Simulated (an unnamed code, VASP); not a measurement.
# One calculation of GaP, two programs

The input INCAR:

```
SYSTEM = GaP
PREC = Accurate ; ENCUT = 450
EDIFF = 1E-7 ; ISMEAR = 0
SIGMA = 0.02 ; LREAL = .FALSE.
LASPH = .TRUE. ; NELM = 120
ALGO = Normal ; ISIF = 2
LWAVE = .FALSE. ; LCHARG = .FALSE.
GGA = PS ; IBRION = 2
NSW = 60 ; EDIFFG = -0.002
GGA_COMPAT = .FALSE. ; NELMIN = 4
```

File KPOINTS:

```
regular mesh
0
G
  8 8 8
  0 0 0
```

Contents of POSCAR:

```
GaP
1.0
   -0.0169964822      2.7092392555      2.7262357376
    2.7092392555     -0.0169964822      2.7262357376
    2.6922427733      2.6922427733      0.0000000000
Ga P
1 1
Direct
    0.0000000000      0.0000000000      0.0000000000
    0.2500000000      0.2500000000      0.2500000000
```

Input for the unnamed code:

```yaml
crystal:
  lattice:
    - [-0.0169964822, 2.7092392555, 2.7262357376]
    - [2.7092392555, -0.0169964822, 2.7262357376]
    - [2.6922427733, 2.6922427733, 0.0]
  atoms:
    - { symbol: Ga, position: [0.0, 0.0, 0.0] }
    - { symbol: P, position: [0.25, 0.25, 0.25] }
basis:
  ecutwfc: 420
kpoints:
  mp_grid: { grid: [8, 8, 8] }
hamiltonian:
  xc: pbesol
  pseudopotentials: { kind: paw, paw: { folder: soft_1 } }
scf:
  occupations: { method: gaussian, width: 0.02 }
output:
  forces: true
  stress: true
  eigenvalues: true
relax:
  adjacent_minimum: "off"
  f_tol: 0.002
  max_steps: 40
```

Change from the starting cell: strained cell.

Alike in both runs: task relaxation of the atoms; functional PBEsol; k mesh 8 × 8 × 8; occupations gaussian, width 0.02 eV; no spin polarisation.

|  | VASP | unnamed code |
| --- | --- | --- |
| version | VASP 6.6.1 | unnamed code |
| potentials or method | VASP PAW PBE potentials, release 64 (Ga_d, P), cutoff 450 eV | scalar-relativistic, plane waves, PAW |
| valence electrons in the cell | 18 | 18 |

```csv
,VASP,unnamed code,unnamed code less VASP
"gap on the k mesh at the Fermi level, each at its own relaxed structure (eV)",1.41,1.41,-0.003
```

VASP's potentials were made for PBE, not for PBEsol, and the unnamed code warns of the same on its side. The unnamed code's warnings: stress scf threshold loose.

Run times:

- unnamed code: 5.9 s of wall time on 3 threads of an Intel Xeon at 2.3 GHz, started by `dft run input.yaml --threads 3 --pin off --max-ram 6144MiB --backend cpu --events-out ev --progress --plain --runs-dir out`.

Each run was timed once on a shared host, so it is rough. The unnamed code's time covers its whole relaxation, of 4 steps. The unnamed code was a development build. These times show the scale of the cost.
